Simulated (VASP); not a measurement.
# Ca (Fd-3m) in VASP: single point with PBEsol

Aim: the single point of Ca with PBEsol.

Everything below comes from runs of VASP 6.6.1. Logs are shortened: lines on timing, memory, paths and dates and some standing lists are left out, and cuts for length are marked.

### Step 1. The cell of the first run

The structure is cubic, space group Fd-3m (No. 227). The conventional cell has a = 7.679 Å, b = 7.679 Å, c = 7.679 Å, α = 90.00°, β = 90.00°, γ = 90.00°. Ca (site symmetry -43m) has 4 Ca at 3.33 Å within 4.4 Å.

This isn't the form of Ca at room conditions, which is fcc.

### Step 2. Single point, PBEsol

File INCAR:

```
SYSTEM = Ca
PREC     = Accurate       ! precision mode
ENCUT    = 500            ! plane-wave cutoff, eV
EDIFF    = 1E-6           ! SCF threshold, eV
ISMEAR   = 1              ! smearing method
SIGMA    = 0.15           ! smearing width, eV
LREAL    = .False.        ! projectors in reciprocal space
LASPH    = .True.         ! aspherical terms in the spheres
NELM     = 120            ! most SCF steps
ALGO     = Normal         ! electronic algorithm
ISIF     = 2              ! what is computed and relaxed
LWAVE    = .False.        ! write WAVECAR
LCHARG   = .True.         ! write CHGCAR
GGA      = PS             ! functional
LELF     = .True.         ! ELF
LVHAR    = .True.       
NBANDS   = 17             ! bands
GGA_COMPAT= .False.
```

File KPOINTS:

```
Automatic mesh
0
Gamma
  5 5 5
  0 0 0
```

File POSCAR:

```
Ca
1.0
    0.0000000000      3.8396400000      3.8396400000
    3.8396400000      0.0000000000      3.8396400000
    3.8396400000      3.8396400000      0.0000000000
Ca
2
Direct
    0.7500000000      0.7500000000      0.7500000000
    0.5000000000      0.5000000000      0.5000000000
```

Potentials or basis: VASP PAW PBE potentials, release 64 (Ca_sv).

Run with:

```bash
$ cat potpaw_PBE.64/Ca_sv/POTCAR > POTCAR
$ mpirun -np 1 vasp_std > vasp.out
```

OUTCAR:

```text
SYSTEM = Ca
   PREC = Accurate
   ENCUT = 500
   EDIFF = 1E-6
   ISMEAR = 1
   LREAL = .False.
   LASPH = .True.
   NELM = 120
   ISIF = 2
   GGA = PS

 ion  position               nearest neighbor table
   1  0.750  0.750  0.750-
   2  0.500  0.500  0.500-

  LATTYP: Found a face centered cubic cell.
 ALAT       =     7.6792800000

  Lattice vectors:

 A1 = (   0.0000000000,   3.8396400000,   3.8396400000)
 A2 = (   3.8396400000,   0.0000000000,   3.8396400000)
 A3 = (   3.8396400000,   3.8396400000,   0.0000000000)

Analysis of symmetry for initial positions (statically):
=====================================================================
 Subroutine PRICEL returns:
 Original cell was already a primitive cell.

 Routine SETGRP: Setting up the symmetry group for a
 face centered cubic supercell.

 Subroutine GETGRP returns: Found 48 space group operations
 (whereof 24 operations were pure point group operations)
 out of a pool of 48 trial point group operations.

The static configuration has the point symmetry T_d .
 The point group associated with its full space group is O_h .

Analysis of symmetry for dynamics (positions and initial velocities):
=====================================================================
 Subroutine PRICEL returns:
 Original cell was already a primitive cell.

 Routine SETGRP: Setting up the symmetry group for a
 face centered cubic supercell.

 Subroutine GETGRP returns: Found 48 space group operations
 (whereof 24 operations were pure point group operations)
 out of a pool of 48 trial point group operations.

The dynamic configuration has the point symmetry T_d .
 The point group associated with its full space group is O_h .

 Subroutine INISYM returns: Found 48 space group operations
 (whereof 24 operations are pure point group operations),
 and found     1 'primitive' translations

----------------------------------------------------------------------------------------

                                     Primitive cell

  volume of cell :     113.2144

  direct lattice vectors                    reciprocal lattice vectors
     0.000000000  3.839640000  3.839640000    -0.130220542  0.130220542  0.130220542
     3.839640000  0.000000000  3.839640000     0.130220542 -0.130220542  0.130220542
     3.839640000  3.839640000  0.000000000     0.130220542  0.130220542 -0.130220542

  length of vectors
     5.430070963  5.430070963  5.430070963     0.225548594  0.225548594  0.225548594

  position of ions in fractional coordinates (direct lattice)
     0.750000000  0.750000000  0.750000000
     0.500000000  0.500000000  0.500000000

  ion indices of the primitive-cell ions
   primitive index   ion index
                 1           1
                 2           2

----------------------------------------------------------------------------------------

 KPOINTS: Automatic mesh

Automatic generation of k-mesh.
 Grid dimensions read from file:
 generate k-points for:    5    5    5

 Generating k-lattice:

  Cartesian coordinates                     Fractional coordinates (reciprocal lattice)
    -0.026044108  0.026044108  0.026044108     0.200000000  0.000000000  0.000000000
     0.026044108 -0.026044108  0.026044108     0.000000000  0.200000000  0.000000000
     0.026044108  0.026044108 -0.026044108     0.000000000  0.000000000  0.200000000

  Length of vectors
     0.045109719  0.045109719  0.045109719

  Shift w.r.t. Gamma in fractional coordinates (k-lattice)
     0.000000000  0.000000000  0.000000000

 Subroutine IBZKPT returns following result:
 ===========================================

 Found     10 irreducible k-points:

 Following reciprocal coordinates:
            Coordinates               Weight
  0.000000  0.000000  0.000000      1.000000
  0.200000  0.000000  0.000000      8.000000
  0.400000  0.000000  0.000000      8.000000
  0.200000  0.200000  0.000000      6.000000
  0.400000  0.200000  0.000000     24.000000
 -0.400000  0.200000  0.000000     24.000000
 -0.200000  0.200000  0.000000     12.000000
  0.400000  0.400000  0.000000      6.000000
 -0.400000  0.400000  0.000000     12.000000
 -0.400000  0.400000  0.200000     24.000000
   k-points           NKPTS =     10   k-points in BZ     NKDIM =     10   number of bands    NBANDS=     17
   number of dos      NEDOS =    301   number of ions     NIONS =      2
   total plane-waves  NPLWV =  64000
   dimension x,y,z NGX =    40 NGY =   40 NGZ =   40
   dimension x,y,z NGXF=    80 NGYF=   80 NGZF=   80
   ions per type =               2
   NGX,Y,Z   is equivalent  to a cutoff of  12.25, 12.25, 12.25 a.u.
   NGXF,Y,Z  is equivalent  to a cutoff of  24.49, 24.49, 24.49 a.u.
 SYSTEM =  Ca
   PREC   = accura    normal or accurate (medium, high low for compatibility)
   ISTART =      0    job   : 0-new  1-cont  2-samecut
   ICHARG =      2    charge: 1-file 2-atom 10-const
   ISPIN  =      1    spin polarized calculation?
   LNONCOLLINEAR =      F non collinear calculations
   LSORBIT =      F    spin-orbit coupling
   LASPH  =      T    aspherical Exc in radial PAW
   ENCUT  =  500.0 eV  36.75 Ry    6.06 a.u.   9.90  9.90  9.90*2*pi/ulx,y,z
   NELM   =    120;   NELMIN=  2; NELMDL= -5     # of ELM steps
   EDIFF  = 0.1E-05   stopping-criterion for ELM
   LREAL  =      F    real-space projection
   EDIFFG = 0.1E-04   stopping-criterion for IOM
   NSW    =      0    number of steps for IOM
   IBRION =     -1    ionic relax: 0-MD 1-quasi-New 2-CG
   NFREE  =      0    steps in history (QN), initial steepest desc. (CG)
   ISIF   =      2    stress and relaxation
   ISYM   =      2    0-nonsym 1-usesym 2-fastsym
   POTIM  = 0.5000    time-step for ionic-motion
   TEBEG  =    0.0;   TEEND  =   0.0 temperature during run
   PSTRESS=    0.0 pullay stress
   NELECT =      20.0000    total number of electrons
   NUPDOWN=      -1.0000    fix difference up-down
   EMIN   =  10.00;   EMAX   =-10.00  energy-range for DOS
   EFERMI =   0.00;   METHOD = LEGACY
   ISMEAR =     1;   SIGMA  =   0.15  broadening in eV -4-tet -1-fermi 0-gaus
   EFERMI_NEDOS =   21; number of points for ismear=-14 and -15
   IALGO  =     38    algorithm
   IMIX   =      4    mixing-type and parameters
     AMIX     =   0.40;   BMIX     =  1.00
     AMIX_MAG =   1.60;   BMIX_MAG =  1.00
  volume/ion in A,a.u.               =      56.61       382.00
  Fermi-wavevector in a.u.,A,eV,Ry     =   0.918581  1.735867 11.480485  0.843792
  Thomas-Fermi vector in A             =   2.043679
   LORBIT       =      0    0 simple, 1 ext, 2 COOP (PROOUT), +10 PAW based schemes
   GGA     = PS    functional components
   LHFCALC =     F    Hartree Fock is set to
   AEXX    =    0.0000 exact exchange contribution
   IVDW    =     0    specifies the selected vdW correction
   LEPSILON=     F    determine dielectric tensor
   LRPA    =     F    only Hartree local field effects (RPA)
 non-spin polarized calculation
 Methfessel and Paxton  Order N= 1 SIGMA  =   0.15
  energy-cutoff  :      500.00
  volume of cell :      113.21
 maximum number of plane-waves:      2891
   NGX = 19   NGY = 19   NGZ = 19

 number of electron      20.0000004 magnetization

 Free energy of the ion-electron system (eV)
  ---------------------------------------------------
  ext. energy  EPLUGINS =         0.00000000
  ---------------------------------------------------
  free energy    TOTEN  =        -1.87543210 eV

  energy without entropy =       -1.87542603  energy(sigma->0) =       -1.87543007

 E-fermi :   0.6742     XC(G=0):  -6.8289

 val. band max:        0.6270342219   @ k =   0.4000   0.2000   0.0000
 cond. band min:       0.7761723346   @ k =   0.4000   0.4000   0.0000
 fundamental gap:      0.1491381128
 Fermi energy:         0.6742244768

 k-point     1 :       0.0000    0.0000    0.0000
  band No.  band energies     occupation
      1     -41.9075      2.00000
      2     -41.8380      2.00000
      3     -23.0315      2.00000
      4     -23.0315      2.00000
      5     -23.0315      2.00000
      6     -22.8551      2.00000
[... 9 lines left out ...]
     16       2.4144     -0.00000
     17       2.4144     -0.00000

 k-point     2 :       0.2000    0.0000    0.0000
  band No.  band energies     occupation
      1     -41.9027      2.00000
      2     -41.8429      2.00000
      3     -23.0382      2.00000
      4     -23.0382      2.00000
      5     -23.0296      2.00000
      6     -22.8584      2.00000
[... 9 lines left out ...]
     16       2.4460     -0.00000
     17       2.4460     -0.00000

 k-point     3 :       0.4000    0.0000    0.0000
  band No.  band energies     occupation
      1     -41.8925      2.00000
      2     -41.8531      2.00000
      3     -23.0483      2.00000
      4     -23.0483      2.00000
      5     -23.0268      2.00000
      6     -22.8634      2.00000
[... 9 lines left out ...]
     16       2.7812     -0.00000
     17       2.7812     -0.00000

 k-point     4 :       0.2000    0.2000    0.0000
  band No.  band energies     occupation
      1     -41.9009      2.00000
      2     -41.8447      2.00000
      3     -23.0457      2.00000
      4     -23.0457      2.00000
      5     -23.0153      2.00000
      6     -22.8729      2.00000
[... 9 lines left out ...]
     16       2.4009     -0.00000
     17       2.4009     -0.00000

 k-point     5 :       0.4000    0.2000    0.0000
  band No.  band energies     occupation
      1     -41.8914      2.00000
      2     -41.8541      2.00000
      3     -23.0588      2.00000
      4     -23.0555      2.00000
      5     -23.0008      2.00000
      6     -22.8886      2.00000
[... 9 lines left out ...]
     16       2.5141     -0.00000
     17       2.7108     -0.00000

 k-point     6 :      -0.4000    0.2000    0.0000
  band No.  band energies     occupation
      1     -41.8862      2.00000
      2     -41.8594      2.00000
      3     -23.0662      2.00000
      4     -23.0546      2.00000
      5     -22.9977      2.00000
      6     -22.8918      2.00000
[... 9 lines left out ...]
     16       2.6977     -0.00000
     17       2.9410     -0.00000

 k-point     7 :      -0.2000    0.2000    0.0000
  band No.  band energies     occupation
      1     -41.8955      2.00000
      2     -41.8500      2.00000
      3     -23.0569      2.00000
      4     -23.0442      2.00000
      5     -23.0142      2.00000
      6     -22.8746      2.00000
[... 9 lines left out ...]
     16       2.4439     -0.00000
     17       2.6722     -0.00000

 k-point     8 :       0.4000    0.4000    0.0000
  band No.  band energies     occupation
      1     -41.8835      2.00000
      2     -41.8620      2.00000
      3     -23.0654      2.00000
      4     -23.0654      2.00000
      5     -22.9725      2.00000
      6     -22.9183      2.00000
[... 9 lines left out ...]
     16       2.5050     -0.00000
     17       2.5050     -0.00000

 k-point     9 :      -0.4000    0.4000    0.0000
  band No.  band energies     occupation
      1     -41.8761      2.00000
      2     -41.8695      2.00000
      3     -23.0713      2.00000
      4     -23.0649      2.00000
      5     -22.9595      2.00000
      6     -22.9309      2.00000
[... 9 lines left out ...]
     16       2.6751     -0.00000
     17       2.7137     -0.00000

 k-point    10 :      -0.4000    0.4000    0.2000
  band No.  band energies     occupation
      1     -41.8815      2.00000
      2     -41.8641      2.00000
      3     -23.0695      2.00000
      4     -23.0628      2.00000
      5     -22.9731      2.00000
      6     -22.9166      2.00000
[... 9 lines left out ...]
     16       2.3987     -0.00000
     17       3.2380     -0.00000

------------------------ aborting loop because EDIFF is reached ----------------------------------------

  FORCE on cell =-STRESS in cart. coord.  units (eV):
  Direction    XX          YY          ZZ          XY          YZ          ZX
  --------------------------------------------------------------------------------------
  -------------------------------------------------------------------------------------
  Total        1.0334252      1.0334252      1.0334252      0.0000000      0.0000000     -0.0000000
  in kB       14.6247393     14.6247393     14.6247393      0.0000000      0.0000000     -0.0000000
  external PRESSURE =      14.6247393 kB  Pullay stress =       0.0000000 kB

 VOLUME and BASIS-vectors are now :
 -----------------------------------------------------------------------------
  energy-cutoff  :      500.00
  volume of cell :      113.21
      direct lattice vectors                 reciprocal lattice vectors
     0.000000000  3.839640000  3.839640000    -0.130220542  0.130220542  0.130220542
     3.839640000  0.000000000  3.839640000     0.130220542 -0.130220542  0.130220542
     3.839640000  3.839640000  0.000000000     0.130220542  0.130220542 -0.130220542

 POSITION                                       TOTAL-FORCE (eV/Angst)
 -----------------------------------------------------------------------------------
      5.75946      5.75946      5.75946        -0.000000     -0.000000     -0.000000
      3.83964      3.83964      3.83964         0.000000      0.000000      0.000000
 -----------------------------------------------------------------------------------
    total drift:                               -0.000000     -0.000000      0.000000

  FREE ENERGIE OF THE ION-ELECTRON SYSTEM (eV)
  ---------------------------------------------------
  free  energy   TOTEN  =        -1.8754320950 eV

  energy  without entropy=       -1.8754260306  energy(sigma->0) =       -1.87543007
```

It took 12 s on 1 thread of Intel Xeon Platinum 8488C (Sapphire Rapids), shared host; peak memory 0.23 GiB.

What came out:

```yaml
Free_energy: -1.8754 eV
Pressure: 1.5 GPa
Band_gap_on_the_k_mesh: zero (bands 10 and 11 overlap by 1.08 eV)
```

Caveat: the PAW data sets were made with another functional, which shifts forces and pressure a little.
